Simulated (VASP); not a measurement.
# Co (P6_3/mmc) in VASP: a series of runs

Co is run at these levels: PBEsol; tasks: single point.

All numbers are computed with VASP 6.6.1; they aren't measurements. Logs are shortened: lines on timing, memory, paths and dates and some standing lists are left out, and cuts for length are marked.

**1. The cell of the first run**

Symmetry: P6_3/mmc, No. 194, hexagonal system. The conventional cell has a = 2.317 Å, b = 2.317 Å, c = 4.091 Å, α = 90.00°, β = 90.00°, γ = 120.00°. Within 3.1 Å of Co (site symmetry -6m2) lie 12 Co at 2.32 to 2.44 Å.

**2. Single point, PBEsol, collinear spin, ferromagnetic start (strain -0.080 along x and y, +0.000 along z)**

The input, INCAR:

```
ALGO     = Normal         # electronic algorithm
EDIFF    = 1E-6           # SCF threshold, eV
ENCUT    = 520            # plane-wave cutoff, eV
GGA      = PS             # functional
ISIF     = 2              # what is computed and relaxed
ISMEAR   = 0              # smearing method
ISPIN    = 2              # spin polarisation
LASPH    = True           # aspherical terms in the spheres
LCHARG   = False          # write CHGCAR
LMAXMIX  = 4              # l up to which the mixer works
LORBIT   = 11             # projections on sites
LREAL    = False          # projectors in reciprocal space
LWAVE    = False          # write WAVECAR
MAGMOM   = 1.94 1.94      # initial moments
NBANDS   = 20             # bands
NELM     = 150            # most SCF steps
PREC     = Accurate       # precision mode
SIGMA    = 0.15           # smearing width, eV
```

The input, KPOINTS:

```
k-points
0
Gamma
  24 24 12
```

The input, POSCAR:

```
Co
1.0
    2.3174807999      0.0000000000      0.0000000000
   -1.1587403999      2.0069972455      0.0000000000
    0.0000000000      0.0000000000      4.0910000000
Co
2
Direct
    0.3333333333      0.6666666667      0.2500000000
    0.6666666667      0.3333333333      0.7500000000
```

Potentials or basis: VASP PAW PBE potentials, release 64 (Co).

Run with:

```console
$ cat potpaw_PBE.64/Co/POTCAR > POTCAR
$ mpirun -np 1 vasp_std > vasp.out
```

OUTCAR:

```text
EDIFF = 1E-6
   ENCUT = 520
   GGA = PS
   ISIF = 2
   ISMEAR = 0
   ISPIN = 2
   LASPH = True
   LORBIT = 11
   LREAL = False
   NELM = 150
   PREC = Accurate

 ion  position               nearest neighbor table
   1  0.333  0.667  0.250-   2 2.44   2 2.44   2 2.44   2 2.44   2 2.44   2 2.44
   2  0.667  0.333  0.750-   1 2.44   1 2.44   1 2.44   1 2.44   1 2.44   1 2.44

  LATTYP: Found a hexagonal cell.
 ALAT       =     2.3174807999
 C/A-ratio  =     1.7652789185

  Lattice vectors:

 A1 = (   2.3174807999,   0.0000000000,   0.0000000000)
 A2 = (  -1.1587403999,   2.0069972455,   0.0000000000)
 A3 = (   0.0000000000,   0.0000000000,   4.0910000000)

Analysis of symmetry for initial positions (statically):
=====================================================================
 Subroutine PRICEL returns:
 Original cell was already a primitive cell.

 Routine SETGRP: Setting up the symmetry group for a
 hexagonal supercell.

 Subroutine GETGRP returns: Found 24 space group operations
 (whereof 12 operations were pure point group operations)
 out of a pool of 24 trial point group operations.

The static configuration has the point symmetry D_3d.
 The point group associated with its full space group is D_6h.

Analysis of symmetry for dynamics (positions and initial velocities):
=====================================================================
 Subroutine PRICEL returns:
 Original cell was already a primitive cell.

 Routine SETGRP: Setting up the symmetry group for a
 hexagonal supercell.

 Subroutine GETGRP returns: Found 24 space group operations
 (whereof 12 operations were pure point group operations)
 out of a pool of 24 trial point group operations.

The dynamic configuration has the point symmetry D_3d.
 The point group associated with its full space group is D_6h.

Analysis of structural, dynamic, and magnetic symmetry:
=====================================================================
 Subroutine PRICEL returns:
 Original cell was already a primitive cell.

 Routine SETGRP: Setting up the symmetry group for a
 hexagonal supercell.

 Subroutine GETGRP returns: Found 24 space group operations
 (whereof 12 operations were pure point group operations)
 out of a pool of 24 trial point group operations.

The overall configuration has the point symmetry D_3d.
 The point group associated with its full space group is D_6h.

[... 116 lines left out ...]
   IMIX   =      4    mixing-type and parameters
     AMIX     =   0.40;   BMIX     =  1.00
     AMIX_MAG =   1.60;   BMIX_MAG =  1.00
  volume/ion in A,a.u.               =       9.51        64.20
  Fermi-wavevector in a.u.,A,eV,Ry     =   1.607070  3.036922 35.139424  2.582675
  Thomas-Fermi vector in A             =   2.703157
   LORBIT       =     11    0 simple, 1 ext, 2 COOP (PROOUT), +10 PAW based schemes
   GGA     = PS    functional components
   LHFCALC =     F    Hartree Fock is set to
   AEXX    =    0.0000 exact exchange contribution
   IVDW    =     0    specifies the selected vdW correction
   LEPSILON=     F    determine dielectric tensor
   LRPA    =     F    only Hartree local field effects (RPA)
 spin polarized calculation
 Gauss-broadening in eV      SIGMA  =   0.15
  energy-cutoff  :      520.00
  volume of cell :       19.03
 maximum number of plane-waves:       531
 NGX is ok and might be reduce to    18

 number of electron      18.0000003 magnetization       3.0504578

 Free energy of the ion-electron system (eV)
  ---------------------------------------------------
  ext. energy  EPLUGINS =         0.00000000
  ---------------------------------------------------
  free energy    TOTEN  =       -15.22553513 eV

  energy without entropy =      -15.20420534  energy(sigma->0) =      -15.21487024

 E-fermi :  12.1124     XC(G=0): -14.3701

 val. band max:       12.1101618499   @ k =   0.4583   0.0833   0.3333
 cond. band min:      12.1129741987   @ k =   0.0833   0.0417   0.1667
 fundamental gap:      0.0028123487
 Fermi energy:        12.1123940311

 spin component 1

 k-point     1 :       0.0000    0.0000    0.0000
  band No.  band energies     occupation
      1       2.2886      1.00000
      2       6.1471      1.00000
      3       8.7454      1.00000
      4       9.3444      1.00000
      5       9.3444      1.00000
      6       9.6227      1.00000
[... 541 lines left out ...]
     19      38.1830      0.00000
     20      39.3898      0.00000

 [... further k-points ...]

 spin component 2

 k-point     1 :       0.0000    0.0000    0.0000
  band No.  band energies     occupation
      1       2.3949      1.00000
      2       6.9961      1.00000
      3      10.1885      1.00000
      4      10.8426      1.00000
      5      10.8426      1.00000
      6      10.9091      1.00000
[... 541 lines left out ...]
     19      38.6590      0.00000
     20      39.7526      0.00000

 [... further k-points ...]

------------------------ aborting loop because EDIFF is reached ----------------------------------------

  FORCE on cell =-STRESS in cart. coord.  units (eV):
  Direction    XX          YY          ZZ          XY          YZ          ZX
  --------------------------------------------------------------------------------------
  -------------------------------------------------------------------------------------
  Total        4.8533879      4.8533879      0.1136505      0.0000000     -0.0000000      0.0000000
  in kB      408.6609947    408.6609947      9.5695098      0.0000000     -0.0000000      0.0000000
  external PRESSURE =     275.6304997 kB  Pullay stress =       0.0000000 kB

 VOLUME and BASIS-vectors are now :
 -----------------------------------------------------------------------------
  energy-cutoff  :      520.00
  volume of cell :       19.03
      direct lattice vectors                 reciprocal lattice vectors
     2.317480800  0.000000000  0.000000000     0.431503036  0.249128394  0.000000000
    -1.158740400  2.006997246  0.000000000     0.000000000  0.498256787  0.000000000
     0.000000000  0.000000000  4.091000000     0.000000000  0.000000000  0.244439012

 POSITION                                       TOTAL-FORCE (eV/Angst)
 -----------------------------------------------------------------------------------
     -0.00000      1.33800      1.02275         0.000000      0.000000      0.000000
      1.15874      0.66900      3.06825        -0.000000     -0.000000      0.000000
 -----------------------------------------------------------------------------------
    total drift:                                0.000000     -0.000000     -0.000000

  FREE ENERGIE OF THE ION-ELECTRON SYSTEM (eV)
  ---------------------------------------------------
  free  energy   TOTEN  =       -15.2255351349 eV

  energy  without entropy=      -15.2042053432  energy(sigma->0) =      -15.21487024

 total charge

# of ion       s       p       d       tot
------------------------------------------
    1        0.553   0.654   7.368   8.574
    2        0.553   0.654   7.368   8.574
--------------------------------------------------
tot          1.106   1.307  14.735  17.148

 magnetization (x)

# of ion       s       p       d       tot
------------------------------------------
    1       -0.014  -0.047   1.576   1.515
    2       -0.014  -0.047   1.576   1.515
--------------------------------------------------
tot         -0.027  -0.094   3.151   3.031
```

OSZICAR:

```text
N       E                     dE             d eps       ncg     rms          rms(c)
DAV:   1     0.828630468455E+02    0.82863E+02   -0.79139E+03 36728   0.123E+03
DAV:   2    -0.129158577921E+02   -0.95779E+02   -0.86005E+02 34576   0.220E+02
DAV:   3    -0.174794210970E+02   -0.45636E+01   -0.43645E+01 38604   0.572E+01
DAV:   4    -0.175483057665E+02   -0.68885E-01   -0.68825E-01 41788   0.623E+00
DAV:   5    -0.175503443629E+02   -0.20386E-02   -0.20385E-02 39924   0.103E+00    0.184E+01
DAV:   6    -0.155282896342E+02    0.20221E+01   -0.65114E+00 39256   0.550E+01    0.612E+00
DAV:   7    -0.152733388252E+02    0.25495E+00   -0.83447E-01 42032   0.177E+01    0.424E+00
DAV:   8    -0.152421779728E+02    0.31161E-01   -0.13653E-02 49664   0.124E+00    0.219E+00
DAV:   9    -0.152253604735E+02    0.16817E-01   -0.23061E-03 60032   0.876E-01    0.511E-01
DAV:  10    -0.152254620350E+02   -0.10156E-03   -0.44187E-04 47212   0.283E-01    0.191E-01
DAV:  11    -0.152255357333E+02   -0.73698E-04   -0.55697E-05 52616   0.131E-01    0.395E-02
DAV:  12    -0.152255346225E+02    0.11108E-05   -0.75272E-06 38596   0.264E-02    0.184E-02
DAV:  13    -0.152255351349E+02   -0.51236E-06   -0.14076E-06 27024   0.168E-02
   1 F= -.15225535E+02 E0= -.15214870E+02  d E =-.213298E-01  mag=     3.0511
```

stdout:

```text
POSCAR found type information on POSCAR Co
 POSCAR found :  1 types and       2 ions
 scaLAPACK will be used
 -----------------------------------------------------------------------------
|                                                                             |
|                                                                             |
|     You enforced a specific xc type in the INCAR file but a different       |
|     I HOPE YOU KNOW WHAT YOU ARE DOING!                                     |
|                                                                             |
 -----------------------------------------------------------------------------

 LDA part: xc-table for (Slater+PW92), standard interpolation
 POSCAR, INCAR and KPOINTS ok, starting setup
 FFT: planning ... GRIDC
 FFT: planning ... GRID_SOFT
 FFT: planning ... GRID
 WAVECAR not read
 entering main loop
```

Run time: 8.5 min. Hardware: 1 thread of Intel Xeon 8259CL, shared host; peak memory 0.32 GiB.

Results:

| Item | Value |
| --- | --- |
| Free energy | -15.2255 eV |
| Pressure | 27.6 GPa |
| Net moment | 3.05 μB per cell |
| Site moments | Co +1.51 μB |
| Valence electrons inside the program's atomic spheres | Co 8.57 |

Levels at points of the mesh, in eV from the Fermi level:
Spin up:
| k point | band 8 | band 9 | band 10 | band 11 | band 12 | band 13 |
| --- | --- | --- | --- | --- | --- | --- |
| (0.00, 0.00, 0.00) | -1.65 | -1.65 | -1.27 | -0.67 | -0.67 | 6.24 |
| (0.50, 0.00, 0.00) | -0.57 | -0.16 | -0.05 | 1.86 | 4.27 | 10.09 |
| (0.00, 0.00, 0.50) | -2.76 | -1.01 | -1.01 | -1.01 | -1.01 | 14.20 |
| (0.50, 0.00, 0.50) | -0.98 | -0.10 | -0.10 | 1.87 | 1.87 | 8.74 |
Spin down:
```
           k point  band 3  band 4  band 5  band 6  band 7  band 8  band 9  band 10  band 11  band 12
(0.00, 0.00, 0.00)   -1.92   -1.27   -1.27   -1.20   -0.95   -0.95    0.09     0.09     1.16     1.16
(0.50, 0.00, 0.00)   -4.08   -1.73   -1.68   -1.17   -1.02    1.28    1.58     1.69     2.99     5.13
(0.00, 0.00, 0.50)   -2.37   -2.37   -1.25   -1.25   -1.25   -1.25    0.78     0.78     0.78     0.78
(0.50, 0.00, 0.50)   -3.20   -3.20    0.02    0.02    0.30    0.30    1.64     1.64     2.49     2.49
```

Caveat: the cell differs from its parent crystal (strain -0.080 along x and y, +0.000 along z); the stress differs along the axes, from 1 to 41 GPa; the PAW data sets were made with another functional, which shifts forces and pressure a little.

(Continued in part 2 of 2.)
